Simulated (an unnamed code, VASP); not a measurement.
# Mg8HO8: VASP beside the unnamed code

```
Mg O H
1.0
     0.00000    4.27030    4.27030
     4.27030    0.00000    4.27030
     4.27030    4.27030    0.00000
Mg O H
8 8 1
Direct
  0.00508 0.99844 0.99784
  0.99958 0.00117 0.49924
  0.99956 0.49981 0.00063
  0.99958 0.49982 0.49924
  0.49817 0.99842 0.99782
  0.49821 0.99846 0.50466
  0.49818 0.50537 0.99783
  0.50094 0.49981 0.49923
  0.23276 0.25587 0.25531
  0.25030 0.24899 0.74997
  0.25030 0.75054 0.24841
  0.25030 0.75054 0.74996
  0.75562 0.25585 0.25529
  0.75565 0.25588 0.73239
  0.75563 0.73302 0.25530
  0.74875 0.75054 0.74997
  0.62489 0.12522 0.12441
```

Alike in both runs: functional PBE; dispersion D3(BJ); k mesh 3 × 3 × 3; occupations gaussian, width 0.05 eV; collinear spin.

The unnamed code relaxed the structure, and its values are those at the end. VASP's run is a single point on that final structure, the one shown.

```csv
,VASP,unnamed code
version,VASP 6.6.1,unnamed code
potentials or method,"VASP PAW PBE potentials, release 64 (Mg, O, H)","scalar-relativistic, plane waves, PAW"
plane-wave cutoff (eV),520,420
valence electrons in the cell,65,129
```

|  | VASP | unnamed code | unnamed code less VASP |
| --- | --- | --- | --- |
| rms of the force components (eV/Å) | 0.014 | 0.012 | -0.0018 |
| net moment per atom (μB) | 0.05 | 0.05 | 0.000 |
| size of the moment on the site where the two differ most (μB) | 0.26 | 0.39 | +0.129 |

Site moments also hang on the region over which each program counts them. VASP's potentials hold 65 valence electrons a cell and the unnamed code's 129, so a difference there can come from the potentials and not from the codes.

The k mesh is coarse, so the values compare programs but aren't converged.

Run times:

- unnamed code: 33 s of wall time on 4 threads of an Arm Neoverse V1, started by `dft run input.yaml --threads 4 --pin off --max-ram 10240MiB --backend cpu --events-out ev --progress --plain --runs-dir out`.

Each run was timed once on a shared host, so it is rough. The unnamed code's time covers its whole relaxation, of 4 steps. The unnamed code was a development build.
